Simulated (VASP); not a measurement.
# CeH2 (Fm-3m) in VASP: a series of runs

CeH2 is run at these levels: LDA; tasks: single point.

All numbers are computed with VASP 6.6.1; they aren't measurements. Logs are shortened: lines on timing, memory, paths and dates and some standing lists are left out, and cuts for length are marked.

## (1) The cell of the first run

The structure is cubic, space group Fm-3m (No. 225). Conventional cell: a = 5.664 Å, b = 5.664 Å, c = 5.664 Å, α = 90.00°, β = 90.00°, γ = 90.00°. Within 3.2 Å of Ce (site symmetry m-3m) lie 8 H at 2.45 Å. H (site symmetry -43m) has 4 Ce at 2.45 Å and 6 H at 2.83 Å within 3.2 Å.

## (2) Single point, LDA, collinear spin, ferromagnetic start

Input file INCAR:

```
SYSTEM = CeH2
PREC     = Accurate       ! precision mode
ENCUT    = 520            ! plane-wave cutoff, eV
EDIFF    = 1E-6           ! SCF threshold, eV
ISMEAR   = 0              ! smearing method
SIGMA    = 0.1            ! smearing width, eV
LREAL    = .False.        ! projectors in reciprocal space
LASPH    = .True.         ! aspherical terms in the spheres
NELM     = 150            ! most SCF steps
ALGO     = Normal         ! electronic algorithm
ISIF     = 2              ! what is computed and relaxed
LWAVE    = .False.        ! write WAVECAR
LCHARG   = .False.        ! write CHGCAR
ISPIN    = 2              ! spin polarisation
MAGMOM   = 1.3 0 0        ! initial moments
LORBIT   = 11             ! projections on sites
LMAXMIX  = 6              ! l up to which the mixer works
GGA      = CA             ! functional
NBANDS   = 18             ! bands
```

Input file KPOINTS:

```
Automatic mesh
0
Gamma
  9 9 9
  0 0 0
```

Input file POSCAR:

```
CeH2
1.0
    0.0000000000      2.8317805337      2.8317805337
    2.8317805337      0.0000000000      2.8317805337
    2.8317805337      2.8317805337      0.0000000000
Ce H
1 2
Direct
    0.0000000000      0.0000000000      0.0000000000
    0.2500000000      0.2500000000      0.2500000000
    0.7500000000      0.7500000000      0.7500000000
```

Potentials or basis: VASP PAW LDA potentials, release 64 (Ce, H).

The run is started by

```bash
cat potpaw_LDA.64/Ce/POTCAR potpaw_LDA.64/H/POTCAR > POTCAR
mpirun -np 1 vasp_std > vasp.out
```

OUTCAR:

```text
SYSTEM = CeH2
   PREC = Accurate
   ENCUT = 520
   EDIFF = 1E-6
   ISMEAR = 0
   LREAL = .False.
   LASPH = .True.
   NELM = 150
   ISIF = 2
   ISPIN = 2
   LORBIT = 11
   GGA = CA

 ion  position               nearest neighbor table
   1  0.000  0.000  0.000-
   2  0.250  0.250  0.250-
   3  0.750  0.750  0.750-

  LATTYP: Found a face centered cubic cell.
 ALAT       =     5.6635610674

  Lattice vectors:

 A1 = (   0.0000000000,   2.8317805337,   2.8317805337)
 A2 = (   2.8317805337,   0.0000000000,   2.8317805337)
 A3 = (   2.8317805337,   2.8317805337,   0.0000000000)

Analysis of symmetry for initial positions (statically):
=====================================================================
 Subroutine PRICEL returns:
 Original cell was already a primitive cell.

 Routine SETGRP: Setting up the symmetry group for a
 face centered cubic supercell.

 Subroutine GETGRP returns: Found 48 space group operations
 (whereof 48 operations were pure point group operations)
 out of a pool of 48 trial point group operations.

The static configuration has the point symmetry O_h .

Analysis of symmetry for dynamics (positions and initial velocities):
=====================================================================
 Subroutine PRICEL returns:
 Original cell was already a primitive cell.

 Routine SETGRP: Setting up the symmetry group for a
 face centered cubic supercell.

 Subroutine GETGRP returns: Found 48 space group operations
 (whereof 48 operations were pure point group operations)
 out of a pool of 48 trial point group operations.

The dynamic configuration has the point symmetry O_h .

Analysis of structural, dynamic, and magnetic symmetry:
=====================================================================
 Subroutine PRICEL returns:
 Original cell was already a primitive cell.

 Routine SETGRP: Setting up the symmetry group for a
 face centered cubic supercell.

 Subroutine GETGRP returns: Found 48 space group operations
 (whereof 48 operations were pure point group operations)
 out of a pool of 48 trial point group operations.

The overall configuration has the point symmetry O_h .

 Subroutine INISYM returns: Found 48 space group operations
 (whereof 48 operations are pure point group operations),
 and found     1 'primitive' translations

[... 118 lines left out ...]
  Fermi-wavevector in a.u.,A,eV,Ry     =   1.105897  2.089842 16.640029  1.223008
  Thomas-Fermi vector in A             =   2.242390
   LORBIT       =     11    0 simple, 1 ext, 2 COOP (PROOUT), +10 PAW based schemes
   GGA     = CA    functional components
   LHFCALC =     F    Hartree Fock is set to
   AEXX    =    0.0000 exact exchange contribution
   IVDW    =     0    specifies the selected vdW correction
   LEPSILON=     F    determine dielectric tensor
   LRPA    =     F    only Hartree local field effects (RPA)
 spin polarized calculation
 Gauss-broadening in eV      SIGMA  =   0.10
  energy-cutoff  :      520.00
  volume of cell :       45.42
 maximum number of plane-waves:      1243
 NGX is ok and might be reduce to    30

 number of electron      13.9999999 magnetization       0.9750005

 Free energy of the ion-electron system (eV)
  ---------------------------------------------------
  ext. energy  EPLUGINS =         0.00000000
  ---------------------------------------------------
  free energy    TOTEN  =       -15.10988000 eV

  energy without entropy =      -15.05398901  energy(sigma->0) =      -15.08193451

 E-fermi :   4.8132     XC(G=0):  -9.8169

 val. band max:        4.8072510220   @ k =  -0.4444   0.2222   0.0000
 cond. band min:       4.8142798057   @ k =  -0.3333   0.2222   0.0000
 fundamental gap:      0.0070287837
 Fermi energy:         4.8131897176

 spin component 1

 k-point     1 :       0.0000    0.0000    0.0000
  band No.  band energies     occupation
      1     -29.9075      1.00000
      2     -12.3828      1.00000
      3     -12.3828      1.00000
      4     -12.3828      1.00000
      5      -1.5596      1.00000
      6       2.4972      1.00000
[... 493 lines left out ...]
     17       9.4417      0.00000
     18      12.0816      0.00000

 [... further k-points ...]

 spin component 2

 k-point     1 :       0.0000    0.0000    0.0000
  band No.  band energies     occupation
      1     -29.5261      1.00000
      2     -12.0697      1.00000
      3     -12.0697      1.00000
      4     -12.0697      1.00000
      5      -1.4804      1.00000
      6       2.6017      1.00000
[... 493 lines left out ...]
     17       9.6617      0.00000
     18      12.2523      0.00000

 [... further k-points ...]

------------------------ aborting loop because EDIFF is reached ----------------------------------------

  FORCE on cell =-STRESS in cart. coord.  units (eV):
  Direction    XX          YY          ZZ          XY          YZ          ZX
  --------------------------------------------------------------------------------------
  -------------------------------------------------------------------------------------
  Total       -2.5326684     -2.5326684     -2.5326684     -0.0000000      0.0000000     -0.0000000
  in kB      -89.3470362    -89.3470362    -89.3470362     -0.0000000      0.0000000     -0.0000000
  external PRESSURE =     -89.3470362 kB  Pullay stress =       0.0000000 kB

 VOLUME and BASIS-vectors are now :
 -----------------------------------------------------------------------------
  energy-cutoff  :      520.00
  volume of cell :       45.42
      direct lattice vectors                 reciprocal lattice vectors
     0.000000000  2.831780534  2.831780534    -0.176567355  0.176567355  0.176567355
     2.831780534  0.000000000  2.831780534     0.176567355 -0.176567355  0.176567355
     2.831780534  2.831780534  0.000000000     0.176567355  0.176567355 -0.176567355

 POSITION                                       TOTAL-FORCE (eV/Angst)
 -----------------------------------------------------------------------------------
      0.00000      0.00000      0.00000        -0.000000     -0.000000     -0.000000
      1.41589      1.41589      1.41589         0.000000      0.000000      0.000000
      4.24767      4.24767      4.24767        -0.000000     -0.000000     -0.000000
 -----------------------------------------------------------------------------------
    total drift:                                0.000000     -0.000000     -0.000000

  FREE ENERGIE OF THE ION-ELECTRON SYSTEM (eV)
  ---------------------------------------------------
  free  energy   TOTEN  =       -15.1098800041 eV

  energy  without entropy=      -15.0539890085  energy(sigma->0) =      -15.08193451

 total charge

# of ion       s       p       d       f       tot
--------------------------------------------------
    1        2.039   5.713   0.690   1.078   9.520
    2        0.512   0.004   0.000   0.000   0.517
    3        0.512   0.004   0.000   0.000   0.517
--------------------------------------------------
tot          3.063   5.722   0.690   1.078  10.553

 magnetization (x)

# of ion       s       p       d       f       tot
--------------------------------------------------
    1        0.000   0.001   0.027   0.844   0.873
    2       -0.004   0.000   0.000   0.000  -0.004
    3       -0.004   0.000   0.000   0.000  -0.004
--------------------------------------------------
tot         -0.008   0.002   0.027   0.844   0.866
```

OSZICAR:

```text
N       E                     dE             d eps       ncg     rms          rms(c)
DAV:   1     0.100796796194E+03    0.10080E+03   -0.53878E+03  2536   0.791E+02
[... 14 lines left out ...]
DAV:  16    -0.151112560815E+02    0.17786E-02   -0.41830E-04  2808   0.173E-01    0.697E+00
DAV:  17    -0.151100543617E+02    0.12017E-02   -0.64226E-04  2850   0.207E-01    0.515E+00
DAV:  18    -0.151100127382E+02    0.41624E-04   -0.90040E-05  3754   0.420E-02    0.389E+00
DAV:  19    -0.151098952192E+02    0.11752E-03   -0.10628E-04  2830   0.953E-02    0.214E+00
DAV:  20    -0.151098886261E+02    0.65932E-05   -0.34118E-05  4368   0.348E-02    0.136E+00
DAV:  21    -0.151098798632E+02    0.87629E-05   -0.73590E-06  2950   0.213E-02    0.472E-01
DAV:  22    -0.151098800041E+02   -0.14093E-06   -0.31468E-06  2956   0.129E-02
   1 F= -.15109880E+02 E0= -.15081935E+02  d E =-.558910E-01  mag=     0.9761
```

Run time: 76 s. Hardware: 1 thread of Intel Xeon 8481C, shared host; peak memory 0.2 GiB.

Results:

```
Free energy                                           : -15.1099 eV
Pressure                                              : -8.9 GPa
Net moment                                            : 0.98 μB per cell
Site moments                                          : Ce +0.87; H -0.00 μB
Valence electrons inside the program's atomic spheres : Ce 9.52; H 0.52
```

Levels at points of the mesh, in eV from the Fermi level:
Spin up:
| k point | band 3 | band 4 | band 5 | band 6 | band 7 | band 8 | band 9 | band 10 | band 11 | band 12 |
| --- | --- | --- | --- | --- | --- | --- | --- | --- | --- | --- |
| (0.00, 0.00, 0.00) | -17.20 | -17.20 | -6.37 | -2.32 | 0.08 | 0.08 | 0.08 | 0.30 | 0.30 | 0.30 |
Spin down:
```
           k point  band 2  band 3  band 4  band 5  band 6  band 7  band 8  band 9  band 10  band 11
(0.00, 0.00, 0.00)  -16.88  -16.88  -16.88   -6.29   -2.21    0.58    0.58    0.58     0.89     0.89
```

Caveat: the magnetic or orbital state may not be the lowest; the cell stands under tension; spin-orbit coupling is left out, which moves the levels of the heavy elements; semilocal functionals describe open f shells poorly, which spoils levels, moments and volumes. The state reached can hang on the start; a lower one may exist.

## (3) Single point, LDA, collinear spin, ferromagnetic start

This run uses another cell than the first one, of 16.30 Å³/atom.

INCAR: that of step 2 with these lines changed.

```diff
@@ -17,3 +17,2 @@
 LMAXMIX  = 6              ! l up to which the mixer works
-GGA      = CA             ! functional
 NBANDS   = 18             ! bands
```

Input file KPOINTS:

```
regular mesh
0
Gamma
  9 9 9
  0 0 0
```

Input file POSCAR:

```
CeH2
1.0
    0.0000000000      2.9026042029      2.9026042029
    2.9026042029      0.0000000000      2.9026042029
    2.9026042029      2.9026042029      0.0000000000
Ce H
1 2
Direct
    0.0000000000      0.0000000000      0.0000000000
    0.2500000000      0.2500000000      0.2500000000
    0.7500000000      0.7500000000      0.7500000000
```

Potentials or basis: VASP PAW LDA potentials, release 64 (Ce, H).

The run is started by

```bash
cat potpaw_LDA.64/Ce/POTCAR potpaw_LDA.64/H/POTCAR > POTCAR
mpirun -np 1 vasp_std > vasp.out
```

OUTCAR:

```text
SYSTEM = CeH2
   PREC = Accurate
   ENCUT = 520
   EDIFF = 1E-6
   ISMEAR = 0
   LREAL = .False.
   LASPH = .True.
   NELM = 150
   ISIF = 2
   ISPIN = 2
   LORBIT = 11

 ion  position               nearest neighbor table
   1  0.000  0.000  0.000-
   2  0.250  0.250  0.250-
   3  0.750  0.750  0.750-

  LATTYP: Found a face centered cubic cell.
 ALAT       =     5.8052084058

  Lattice vectors:

[... 1228 lines left out ...]
 -----------------------------------------------------------------------------
  energy-cutoff  :      520.00
  volume of cell :       48.91
      direct lattice vectors                 reciprocal lattice vectors
     0.000000000  2.902604203  2.902604203    -0.172259104  0.172259104  0.172259104
     2.902604203  0.000000000  2.902604203     0.172259104 -0.172259104  0.172259104
     2.902604203  2.902604203  0.000000000     0.172259104  0.172259104 -0.172259104

 POSITION                                       TOTAL-FORCE (eV/Angst)
 -----------------------------------------------------------------------------------
      0.00000      0.00000      0.00000        -0.000000      0.000000     -0.000000
      1.45130      1.45130      1.45130        -0.000000     -0.000000     -0.000000
      4.35391      4.35391      4.35391         0.000000      0.000000      0.000000
 -----------------------------------------------------------------------------------
    total drift:                                0.000000     -0.000000      0.000000

  FREE ENERGIE OF THE ION-ELECTRON SYSTEM (eV)
  ---------------------------------------------------
  free  energy   TOTEN  =       -14.8975388117 eV

  energy  without entropy=      -14.8364119596  energy(sigma->0) =      -14.86697539

 total charge

# of ion       s       p       d       f       tot
--------------------------------------------------
    1        2.037   5.708   0.635   1.107   9.487
    2        0.500   0.004   0.000   0.000   0.504
    3        0.500   0.004   0.000   0.000   0.504
--------------------------------------------------
tot          3.037   5.716   0.635   1.107  10.495

 magnetization (x)

# of ion       s       p       d       f       tot
--------------------------------------------------
    1       -0.000   0.001   0.034   0.924   0.959
    2       -0.004   0.000   0.000   0.000  -0.004
    3       -0.004   0.000   0.000   0.000  -0.004
--------------------------------------------------
tot         -0.009   0.002   0.034   0.924   0.951
```

OSZICAR:

```text
N       E                     dE             d eps       ncg     rms          rms(c)
DAV:   1     0.101744198218E+03    0.10174E+03   -0.53924E+03  2528   0.784E+02
DAV:   2    -0.303900610132E+01   -0.10478E+03   -0.85520E+02  3168   0.147E+02
DAV:   3    -0.151990504726E+02   -0.12160E+02   -0.11843E+02  2824   0.667E+01
[... 15 lines left out ...]
DAV:  19    -0.148975852007E+02   -0.15967E-04   -0.41241E-05  4148   0.319E-02    0.614E-01
DAV:  20    -0.148975391356E+02    0.46065E-04   -0.49026E-05  2814   0.525E-02    0.197E-01
DAV:  21    -0.148975412757E+02   -0.21401E-05   -0.48165E-06  2922   0.188E-02    0.149E-01
DAV:  22    -0.148975387543E+02    0.25213E-05   -0.19693E-06  2458   0.107E-02    0.472E-02
DAV:  23    -0.148975388117E+02   -0.57318E-07   -0.10062E-07  1308   0.228E-03
   1 F= -.14897539E+02 E0= -.14866975E+02  d E =-.611269E-01  mag=     1.0752
```

It took 60 s on 1 thread of Intel Xeon 8481C, shared host; peak memory 0.21 GiB.

Results:

| Quantity | Value |
| --- | --- |
| Free energy | -14.8975 eV |
| Pressure | -10.9 GPa |
| Net moment | 1.07 μB per cell |
| Site moments | Ce +0.96; H -0.00 μB |
| Valence electrons inside the program's atomic spheres | Ce 9.49; H 0.50 |

Levels at points of the mesh, in eV from the Fermi level:
Spin up:
| k point | band 4 | band 5 | band 6 | band 7 | band 8 | band 9 | band 10 | band 11 |
| --- | --- | --- | --- | --- | --- | --- | --- | --- |
| (0.00, 0.00, 0.00) | -17.35 | -6.21 | -2.19 | 0.08 | 0.08 | 0.08 | 0.26 | 0.26 |
Spin down:
| k point | band 4 | band 5 | band 6 | band 7 | band 8 | band 9 |
| --- | --- | --- | --- | --- | --- | --- |
| (0.00, 0.00, 0.00) | -17.01 | -6.12 | -2.08 | 0.62 | 0.62 | 0.62 |

Caveat: the magnetic or orbital state may not be the lowest; the cell stands under tension; spin-orbit coupling is left out, which moves the levels of the heavy elements; semilocal functionals describe open f shells poorly, which spoils levels, moments and volumes.
